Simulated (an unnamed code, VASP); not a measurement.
## One calculation of Si3N4, two programs

```
CELL_PARAMETERS angstrom
7.55850 0.00000 0.00000
-3.77925 6.54585 0.00000
0.00000 0.00000 2.88550
ATOMIC_POSITIONS crystal
Si 0.17268 0.76639 0.25000
Si 0.40630 0.17268 0.75000
Si 0.23361 0.40630 0.25000
Si 0.82732 0.23361 0.75000
Si 0.59370 0.82732 0.25000
Si 0.76639 0.59370 0.75000
N 0.32941 0.02837 0.25000
N 0.30104 0.32941 0.75000
N 0.97163 0.30104 0.25000
N 0.67059 0.97163 0.75000
N 0.69896 0.67059 0.25000
N 0.02837 0.69896 0.75000
N 0.33333 0.66667 0.25000
N 0.66667 0.33333 0.75000
```

Alike in both runs: functional PBE; k mesh 4 × 4 × 10; occupations fermi-dirac, width 0.02 eV; no spin polarisation.

The unnamed code relaxed the structure, and its values are those at the end. VASP's run is a single point on that final structure, the one shown.

```csv
,VASP,unnamed code
version,VASP 6.6.1,unnamed code
potentials or method,"VASP PAW PBE potentials, release 64 (Si, N)","plane-wave PAW, scalar-relativistic"
plane-wave cutoff (eV),520,420
valence electrons in the cell,64,64
```

```csv
,VASP,unnamed code,unnamed code less VASP
gap on the k mesh at the Fermi level (eV),4.43,4.44,+0.012
pressure (GPa),10.3,10.6,+0.29
rms of the force components (eV/Å),0.003,0.004,+0.0015
```

With one functional, cell and mesh, what is left measures potentials, basis and numerics. The unnamed code's warnings: stress scf threshold loose.

Time and hardware:

- unnamed code: 23 s of wall time on 1 thread of an Intel Xeon Platinum 8488C (Sapphire Rapids), started by `dft run input.yaml --threads 1 --pin off --max-ram 3072MiB --backend cpu --events-out ev --progress --plain --runs-dir out`.

Each time is that of a single run on a shared host, so it is rough. The unnamed code's time covers its whole relaxation, of 3 steps. The unnamed code was a development build.
